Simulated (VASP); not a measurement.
# MgO (P1) in VASP: single point with PBEsol

Aim: the single point of MgO with PBEsol.

Everything below comes from runs of VASP 6.6.1. Logs are shortened: lines on timing, memory, paths and dates and some standing lists are left out, and cuts for length are marked.

### Step 1. The cell of the first run

The typed cell holds 32 atoms: a = 7.299 Å, b = 7.299 Å, c = 7.299 Å, α = 109.47°, β = 109.47°, γ = 109.47°.

### Step 2. Single point, PBEsol

File INCAR:

```
SYSTEM = MgO
ALGO = Normal ; EDIFF = 1E-7
ENCUT = 520 ; GGA = PS
ISIF = 2 ; ISMEAR = 0
LASPH = .TRUE. ; LCHARG = .FALSE.
LREAL = Auto ; LWAVE = .FALSE.
NBANDS = 86 ; NELM = 80
PREC = Accurate ; SIGMA = 0.02
```

File KPOINTS:

```
Automatic mesh
0
Gamma
  2 2 2
  0.5 0.5 0.5
```

File POSCAR:

```
MgO
1.0
   -4.2140464123      4.2140464123     -4.2140464123
   -4.2140464123     -4.2140464123      4.2140464123
    4.2140464123      4.2140464123      4.2140464123
Mg O
16 16
Direct
    0.7503785631      0.7485836517      0.4981368695
    0.5004038361     -0.0012889714      0.4982336491
    0.5004778936      0.7487291247      0.7482053198
    0.2504595815      0.2488641242      0.4981572293
    0.2504867447     -0.0012493090      0.7482321008
    0.2503893978      0.7486836514     -0.0018751873
    0.0004767536      0.4987148505      0.4981540200
    0.0004417620      0.2485845292      0.7481319266
    0.0003906379     -0.0012210208     -0.0018191941
    0.0004545587      0.7489668345      0.2482719938
    0.7505278537      0.4986872393      0.7481582010
    0.7505188841      0.2488522421     -0.0017580777
    0.7503580002     -0.0012696801      0.2481868809
    0.5004792287      0.4986992418     -0.0018530581
    0.5003717330      0.2486697397      0.2481290383
    0.2504476458      0.4988643639      0.2481339309
    0.0003966123     -0.0014828437      0.4979539389
    0.7504140871      0.2485622896      0.4979821260
    0.7504413406     -0.0013951091      0.7480212092
    0.5003865430      0.4985763523      0.4980308111
    0.5004357899      0.2485584338      0.7480497186
    0.5003497047     -0.0014428864     -0.0019964659
    0.2504138353      0.7485417595      0.4980233760
    0.2504177819      0.4985528003      0.7479930961
    0.2503145272      0.2484760727     -0.0020826641
    0.2504156952     -0.0014251238      0.2480645666
    0.0003696277      0.7485380833      0.7480119085
    0.0003978872      0.4986193765     -0.0019870652
    0.0004155334      0.2485812409      0.2479784986
    0.7503641227      0.7486160444     -0.0019359509
    0.7503270517      0.4985289645      0.2479766717
    0.5003517512      0.7485250887      0.2480159416
```

Potentials or basis: VASP PAW PBE potentials, release 64 (Mg, O).

Launch:

```bash
cat potpaw_PBE.64/Mg/POTCAR potpaw_PBE.64/O/POTCAR > POTCAR
mpirun -np 1 vasp_std > vasp.out
```

OUTCAR:

```text
SYSTEM = MgO
   EDIFF = 1E-7
   ENCUT = 520
   GGA = PS
   ISIF = 2
   ISMEAR = 0
   LASPH = .TRUE.
   LREAL = Auto
   NELM = 80
   PREC = Accurate

 ion  position               nearest neighbor table
   1  0.750  0.749  0.498-  19 2.11  20 2.11  27 2.11  32 2.11  17 2.11  31 2.11  15 2.98  11 2.98
                            16 2.98  10 2.98   7 2.98   3 2.98  14 2.98   8 2.98   9 2.98  13 2.98
   2  0.500  0.999  0.498-  21 2.11  19 2.11  23 2.11  26 2.11  18 2.11  32 2.11  16 2.98   5 2.98
                            10 2.98   3 2.98  11 2.98  13 2.98  12 2.98   8 2.98  15 2.98   4 2.98
   3  0.500  0.749  0.748-  22 2.11  30 2.11  19 2.11  24 2.11  23 2.11  20 2.11   4 2.98   9 2.98
                             2 2.98   1 2.98  14 2.98  13 2.98   7 2.98   6 2.98   5 2.98  16 2.98
   4  0.250  0.249  0.498-  24 2.11  20 2.11  29 2.11  21 2.11  17 2.11  26 2.11   7 2.98   3 2.98
                            10 2.98  15 2.98   9 2.98  14 2.98   8 2.98  16 2.98  11 2.98   2 2.98
   5  0.250  0.999  0.748-  25 2.11  22 2.11  21 2.11  27 2.11  17 2.11  23 2.11   8 2.98  15 2.98
                             2 2.98  14 2.98   6 2.98  10 2.98   3 2.98  12 2.98   7 2.98   9 2.98
   6  0.250  0.749  0.998-  26 2.11  28 2.11  22 2.11  27 2.11  32 2.11  24 2.11  16 2.98  11 2.98
                             5 2.98  13 2.98   7 2.98  15 2.98   3 2.98  14 2.98  10 2.98   9 2.98
   7  0.000  0.499  0.498-  27 2.11  23 2.11  24 2.11  18 2.11  31 2.11  29 2.11   4 2.98  12 2.98
                            11 2.98   1 2.98   6 2.98  13 2.98  16 2.98   3 2.98   5 2.98  15 2.98
   8  0.000  0.249  0.748-  25 2.11  19 2.11  28 2.11  24 2.11  18 2.11  17 2.11   9 2.98   5 2.98
                            13 2.98   4 2.98   1 2.98  16 2.98  11 2.98  12 2.98  14 2.98   2 2.98
   9  0.000  0.999  0.998-  29 2.11  25 2.11  19 2.11  30 2.11  26 2.11  27 2.11   8 2.98  10 2.98
[... 17 lines left out ...]
  19  0.750  0.999  0.748-   1 2.11   8 2.11   2 2.11   9 2.11   3 2.11  12 2.11
  20  0.500  0.499  0.498-   4 2.11  15 2.11   1 2.11  16 2.11  11 2.11   3 2.11
  21  0.500  0.249  0.748-   2 2.11   5 2.11  12 2.11  11 2.11   4 2.11  14 2.11
  22  0.500  0.999  0.998-   3 2.11   5 2.11   6 2.11  13 2.11  15 2.11  12 2.11
[... 8 lines left out ...]
  31  0.750  0.499  0.248-  12 2.11  14 2.11  15 2.11   7 2.11   1 2.11  10 2.11
  32  0.500  0.749  0.248-  16 2.11  14 2.11   6 2.11  13 2.11   1 2.11   2 2.11

  LATTYP: Found a body centered cubic cell.
 ALAT       =     8.4280928246

  Lattice vectors:

 A1 = (  -4.2140464123,   4.2140464123,  -4.2140464123)
 A2 = (  -4.2140464123,  -4.2140464123,   4.2140464123)
 A3 = (   4.2140464123,   4.2140464123,   4.2140464123)

Analysis of symmetry for initial positions (statically):
=====================================================================
 Subroutine PRICEL returns:
 Original cell was already a primitive cell.

 Routine SETGRP: Setting up the symmetry group for a
 body centered cubic supercell.

 Subroutine GETGRP returns: Found  1 space group operations
 (whereof  1 operations were pure point group operations)
 out of a pool of 48 trial point group operations.

The static configuration has the point symmetry C_1 .

Analysis of symmetry for dynamics (positions and initial velocities):
=====================================================================
 Subroutine PRICEL returns:
 Original cell was already a primitive cell.

 Routine SETGRP: Setting up the symmetry group for a
 body centered cubic supercell.

 Subroutine GETGRP returns: Found  1 space group operations
 (whereof  1 operations were pure point group operations)
 out of a pool of 48 trial point group operations.

The dynamic configuration has the point symmetry C_1 .

 Subroutine INISYM returns: Found  1 space group operations
 (whereof  1 operations are pure point group operations),
 and found     1 'primitive' translations

----------------------------------------------------------------------------------------

                                     Primitive cell

  volume of cell :     299.3353

  direct lattice vectors                    reciprocal lattice vectors
    -4.214046412  4.214046412 -4.214046412    -0.118650805  0.118650805  0.000000000
    -4.214046412 -4.214046412  4.214046412    -0.118650805  0.000000000  0.118650805
     4.214046412  4.214046412  4.214046412     0.000000000  0.118650805  0.118650805

  length of vectors
     7.298942492  7.298942492  7.298942492     0.167797578  0.167797578  0.167797578

  position of ions in fractional coordinates (direct lattice)
     0.750378563  0.748583652  0.498136870
     0.500403836  0.998711029  0.498233649
     0.500477894  0.748729125  0.748205320
     0.250459582  0.248864124  0.498157229
     0.250486745  0.998750691  0.748232101
     0.250389398  0.748683651  0.998124813
[... 24 lines left out ...]
     0.750327052  0.498528964  0.247976672
     0.500351751  0.748525089  0.248015942

  ion indices of the primitive-cell ions
   primitive index   ion index
                 1           1
                 2           2
                 3           3
                 4           4
                 5           5
                 6           6
[... 24 lines left out ...]
                31          31
                32          32

----------------------------------------------------------------------------------------

 KPOINTS: Automatic mesh

Automatic generation of k-mesh.
 Grid dimensions read from file:
 generate k-points for:    2    2    2

 Generating k-lattice:

  Cartesian coordinates                     Fractional coordinates (reciprocal lattice)
    -0.059325403  0.059325403  0.000000000     0.500000000  0.000000000  0.000000000
    -0.059325403  0.000000000  0.059325403     0.000000000  0.500000000  0.000000000
     0.000000000  0.059325403  0.059325403     0.000000000  0.000000000  0.500000000

  Length of vectors
     0.083898789  0.083898789  0.083898789

  Shift w.r.t. Gamma in fractional coordinates (k-lattice)
     0.500000000  0.500000000  0.500000000

 Subroutine IBZKPT returns following result:
 ===========================================

 Found      4 irreducible k-points:

 Following reciprocal coordinates:
            Coordinates               Weight
  0.250000  0.250000  0.250000      2.000000
 -0.250000  0.250000  0.250000      2.000000
  0.250000 -0.250000  0.250000      2.000000
  0.250000  0.250000 -0.250000      2.000000
   k-points           NKPTS =      4   k-points in BZ     NKDIM =      4   number of bands    NBANDS=     86
   number of dos      NEDOS =    301   number of ions     NIONS =     32
   total plane-waves  NPLWV = 157464
   dimension x,y,z NGX =    54 NGY =   54 NGZ =   54
   dimension x,y,z NGXF=   108 NGYF=  108 NGZF=  108
   ions per type =              16  16
   NGX,Y,Z   is equivalent  to a cutoff of  12.30, 12.30, 12.30 a.u.
   NGXF,Y,Z  is equivalent  to a cutoff of  24.60, 24.60, 24.60 a.u.
 SYSTEM =  MgO
   PREC   = accura    normal or accurate (medium, high low for compatibility)
   ISTART =      0    job   : 0-new  1-cont  2-samecut
   ICHARG =      2    charge: 1-file 2-atom 10-const
   ISPIN  =      1    spin polarized calculation?
   LNONCOLLINEAR =      F non collinear calculations
   LSORBIT =      F    spin-orbit coupling
   LASPH  =      T    aspherical Exc in radial PAW
   ENCUT  =  520.0 eV  38.22 Ry    6.18 a.u.  13.57 13.57 13.57*2*pi/ulx,y,z
   NELM   =     80;   NELMIN=  2; NELMDL= -5     # of ELM steps
   EDIFF  = 0.1E-06   stopping-criterion for ELM
   LREAL  =      T    real-space projection
   EDIFFG = 0.1E-05   stopping-criterion for IOM
   NSW    =      0    number of steps for IOM
   IBRION =     -1    ionic relax: 0-MD 1-quasi-New 2-CG
   NFREE  =      0    steps in history (QN), initial steepest desc. (CG)
   ISIF   =      2    stress and relaxation
   ISYM   =      2    0-nonsym 1-usesym 2-fastsym
   POTIM  = 0.5000    time-step for ionic-motion
   TEBEG  =    0.0;   TEEND  =   0.0 temperature during run
   PSTRESS=    0.0 pullay stress
   NELECT =     128.0000    total number of electrons
   NUPDOWN=      -1.0000    fix difference up-down
   EMIN   =  10.00;   EMAX   =-10.00  energy-range for DOS
   EFERMI =   0.00;   METHOD = LEGACY
   ISMEAR =     0;   SIGMA  =   0.02  broadening in eV -4-tet -1-fermi 0-gaus
   EFERMI_NEDOS =   21; number of points for ismear=-14 and -15
   IALGO  =     38    algorithm
   IMIX   =      4    mixing-type and parameters
     AMIX     =   0.40;   BMIX     =  1.00
     AMIX_MAG =   1.60;   BMIX_MAG =  1.00
  volume/ion in A,a.u.               =       9.35        63.13
  Fermi-wavevector in a.u.,A,eV,Ry     =   1.233367  2.330725 20.697089  1.521193
  Thomas-Fermi vector in A             =   2.368100
   LORBIT       =      0    0 simple, 1 ext, 2 COOP (PROOUT), +10 PAW based schemes
   GGA     = PS    functional components
   LHFCALC =     F    Hartree Fock is set to
   AEXX    =    0.0000 exact exchange contribution
   IVDW    =     0    specifies the selected vdW correction
   LEPSILON=     F    determine dielectric tensor
   LRPA    =     F    only Hartree local field effects (RPA)
 non-spin polarized calculation
 Gauss-broadening in eV      SIGMA  =   0.02
  energy-cutoff  :      520.00
  volume of cell :      299.34
 maximum number of plane-waves:      8088
 NGX is ok and might be reduce to    54
   NGX = 27   NGY = 27   NGZ = 27

 number of electron     128.0000032 magnetization

 Free energy of the ion-electron system (eV)
  ---------------------------------------------------
  ext. energy  EPLUGINS =         0.00000000
  ---------------------------------------------------
  free energy    TOTEN  =      -200.21344167 eV

  energy without entropy =     -200.21344167  energy(sigma->0) =     -200.21344167

 E-fermi :   2.9181     XC(G=0): -11.3036

 val. band max:        2.8205403296   @ k =   0.2500  -0.2500   0.2500
 cond. band min:       8.8973224426   @ k =  -0.2500   0.2500   0.2500
 fundamental gap:      6.0767821130
 Fermi energy:         2.9181289886

 k-point     1 :       0.2500    0.2500    0.2500
  band No.  band energies     occupation
      1     -13.5445      2.00000
      2     -13.5444      2.00000
      3     -13.5443      2.00000
      4     -13.5441      2.00000
      5     -12.7108      2.00000
      6     -12.7107      2.00000
[... 305 lines left out ...]
     75      12.6381      0.00000
     76      12.8748      0.00000
 [bands above 76 left out]

------------------------ aborting loop because EDIFF is reached ----------------------------------------

  FORCE on cell =-STRESS in cart. coord.  units (eV):
  Direction    XX          YY          ZZ          XY          YZ          ZX
  --------------------------------------------------------------------------------------
  -------------------------------------------------------------------------------------
  Total       -0.9300158     -0.9410761     -0.9003818      0.0018586      0.0012977      0.0038356
  in kB       -4.9778632     -5.0370630     -4.8192490      0.0099479      0.0069457      0.0205300
  external PRESSURE =      -4.9447250 kB  Pullay stress =       0.0000000 kB

 VOLUME and BASIS-vectors are now :
 -----------------------------------------------------------------------------
  energy-cutoff  :      520.00
  volume of cell :      299.34
      direct lattice vectors                 reciprocal lattice vectors
    -4.214046412  4.214046412 -4.214046412    -0.118650805  0.118650805  0.000000000
    -4.214046412 -4.214046412  4.214046412    -0.118650805  0.000000000  0.118650805
     4.214046412  4.214046412  4.214046412     0.000000000  0.118650805  0.118650805

 POSITION                                       TOTAL-FORCE (eV/Angst)
 -----------------------------------------------------------------------------------
     -4.21752      2.10674      2.09161        -0.005410     -0.002652     -0.003288
     -4.21776     -0.00031      4.19947        -0.002510     -0.001651     -0.005521
     -2.11124      2.10683      4.19911         0.000363     -0.002389     -0.004671
     -0.00492      2.10598      2.09253         0.003105      0.004506     -0.010448
     -2.11126     -0.00013      6.30630         0.001695     -0.003784     -0.010049
     -0.00400      2.10631      6.30598        -0.001453      0.000245     -0.005262
[... 24 lines left out ...]
     -4.21775      2.10607     -0.01610        -0.004208      0.004609      0.003720
     -4.21767     -0.00066      2.09096        -0.005337      0.000416      0.007053
 -----------------------------------------------------------------------------------
    total drift:                               -0.004810      0.003232     -0.040244

  FREE ENERGIE OF THE ION-ELECTRON SYSTEM (eV)
  ---------------------------------------------------
  free  energy   TOTEN  =      -200.2134416675 eV

  energy  without entropy=     -200.2134416675  energy(sigma->0) =     -200.21344167
```

Run time: 7.5 min. Hardware: 1 thread of Intel Xeon 6975P-C, shared host; peak memory 0.41 GiB.

What came out:

| Item | Value |
| --- | --- |
| Free energy | -200.2134 eV |
| Pressure | -0.5 GPa |
| Largest force | 0.017 eV/Å |
| Band gap on the k mesh | 6.08 eV |

Forces in eV/Å, atoms in the order of the input:
```
Mg  -0.005 -0.003 -0.003
Mg  -0.003 -0.002 -0.006
Mg   0.000 -0.002 -0.005
Mg   0.003  0.005 -0.010
Mg   0.002 -0.004 -0.010
Mg  -0.001  0.000 -0.005
Mg   0.002 -0.003 -0.002
Mg  -0.003 -0.005 -0.002
Mg   0.002  0.002 -0.007
Mg   0.006  0.003 -0.016
Mg   0.003 -0.004 -0.002
Mg   0.002 -0.002 -0.009
Mg  -0.001  0.000 -0.009
Mg   0.003 -0.003 -0.001
Mg   0.001  0.000 -0.005
Mg   0.006  0.002 -0.010
O    0.002  0.002  0.015
O    0.003  0.001  0.004
O    0.002  0.001  0.003
O    0.000  0.002  0.007
O   -0.005 -0.003  0.008
O    0.000  0.004  0.009
O    0.001 -0.002  0.006
O    0.000  0.001  0.004
O   -0.002  0.004  0.008
O   -0.004 -0.003  0.004
O   -0.004  0.001  0.007
O    0.002  0.003  0.009
O   -0.002  0.000  0.011
O   -0.001  0.000 -0.002
O   -0.004  0.005  0.004
O   -0.005  0.000  0.007
```

Caveat: the PAW data sets were made with another functional, which shifts forces and pressure a little. A k mesh can miss the band edges.
